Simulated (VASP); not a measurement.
A run of VASP 6.6.1 is set up as follows.

File POSCAR:

```
SiC
1.0
    4.3562899640      0.0000000000      0.0000000000
    0.0000000000     -4.3562899640      0.0000000000
    0.0000000000      0.0000000000     -4.3562899640
Si C
4 4
Direct
   -0.0212052099     -0.0212052099     -0.0212052099
    0.5000000000      0.5000000000      0.0000000000
    0.5000000000      0.0000000000      0.5000000000
    0.0000000000      0.5000000000      0.5000000000
    0.7500000000      0.7500000000      0.7500000000
    0.2500000000      0.2500000000      0.7500000000
    0.2500000000      0.7500000000      0.2500000000
    0.7500000000      0.2500000000      0.2500000000
```

INCAR.step1

```
SYSTEM = SiC
  PREC = Accurate
  ENCUT = 520
  ISMEAR = 0
  SIGMA = 0.05
  LREAL = .FALSE.
  LASPH = .TRUE.
  NELM = 100
  NBANDS = 26
  GGA = PE
  ALGO = Normal
  EDIFF = 1E-4
  LWAVE = .TRUE.
  LCHARG = .FALSE.
```

INCAR.step2

```
SYSTEM = SiC
  PREC = Accurate
  ENCUT = 520
  EDIFF = 1E-6
  ISMEAR = 0
  SIGMA = 0.05
  LREAL = .FALSE.
  LASPH = .TRUE.
  NELM = 100
  ALGO = Normal
  ISIF = 2
  LWAVE = .FALSE.
  LCHARG = .TRUE.
  METAGGA = R2SCAN
  LMIXTAU = .TRUE.
  LELF = .TRUE.
  LVHAR = .TRUE.
  NBANDS = 26
  ISTART = 1
```

File KPOINTS:

```
regular mesh
0
G
  6 6 6
  0 0 0
```

Potentials or basis: VASP PAW PBE potentials, release 64 (Si, C).

The run is started by

```console
$ cat potpaw_PBE.64/Si/POTCAR potpaw_PBE.64/C/POTCAR > POTCAR
$ cp INCAR.step1 INCAR
$ mpirun -np 1 vasp_std > vasp.out
$ cp INCAR.step2 INCAR
$ mpirun -np 1 vasp_std > vasp.out
```

Estimate the band gap on the k mesh.

1.36 eV.

Predict the pressure.

0.9 GPa.

What does it give for the largest force?

5.255 eV/Å.

Forces on the atoms (eV/Å):
```
Si   3.034 -3.034 -3.034
Si  -0.520  0.520 -0.448
Si  -0.520 -0.448  0.520
Si   0.448  0.520  0.520
C   -1.568  1.568  1.568
C   -0.428  0.428  0.017
C   -0.428  0.017  0.428
C   -0.017  0.428  0.428
```

Caveat: the cell differs from its parent crystal (atom 1 (Si) moved +0.160 Å towards its neighbour atom 5 (C) at 1.886 Å); the PAW data sets were made with another functional, which shifts forces and pressure a little. A k mesh can miss the band edges.

Cost: the r2SCAN single point behind this (8 atoms in its input) needed 62 s on one MPI rank of Intel Xeon 6975P-C (Granite Rapids). The host was shared with other jobs.
